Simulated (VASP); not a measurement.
Set up this calculation in VASP 6.6.1, as the native input.

```
Task                   : single point
Functional             : PBE
Dispersion             : D4
Potentials or basis    : VASP PAW PBE potentials, release 64 (Cd_sv_GW, O)
Cutoff                 : 700 eV
k mesh                 : 8 × 8 × 8
Occupations            : gaussian, width 0.05 eV
Spin                   : no spin polarisation
Dipole correction      : no
Further INCAR settings : ALGO = Normal; EDIFF = 1e-06; NBANDS = 20
```

The structure of CdO lies in POSCAR:

```
CdO
1.0
    0.0000000000      2.3475826650      2.3475826650
    2.3475826650      0.0000000000      2.3475826650
    2.3475826650      2.3475826650      0.0000000000
Cd O
1 1
Direct
    0.0000000000      0.0000000000      0.0000000000
    0.5000000000      0.5000000000      0.5000000000
```

These files were run (other wordings do the same):

INCAR

```
SYSTEM = CdO
ALGO = Normal ; EDIFF = 1E-6
ENCUT = 700 ; GGA = PE
GGA_COMPAT = .FALSE. ; ISIF = 2
ISMEAR = 0 ; IVDW = 13
LASPH = .TRUE. ; LCHARG = .TRUE.
LELF = .TRUE. ; LREAL = .FALSE.
LVHAR = .TRUE. ; LWAVE = .FALSE.
NBANDS = 20 ; NELM = 120
PREC = Accurate ; SIGMA = 0.05
```

KPOINTS

```
k-points
0
G
  8 8 8
  0 0 0
```

Potentials or basis: VASP PAW PBE potentials, release 64 (Cd_sv_GW, O).

Run with:

```bash
$ cat potpaw_PBE.64/Cd_sv_GW/POTCAR potpaw_PBE.64/O/POTCAR > POTCAR
$ mpirun -np 1 vasp_std > vasp.out
```

Results of the run:

The pressure is 2.7 GPa. The band gap on the k mesh is zero (bands 13 and 14 overlap by 0.40 eV) and the dispersion energy per atom is -0.314 eV.

Caveat: semilocal functionals underestimate gaps, and a narrow one can read as zero.

It took 16 s on 1 thread of AMD EPYC 9R45 96-Core Processor (Zen 5), on a shared host, peak memory 0.16 GiB.
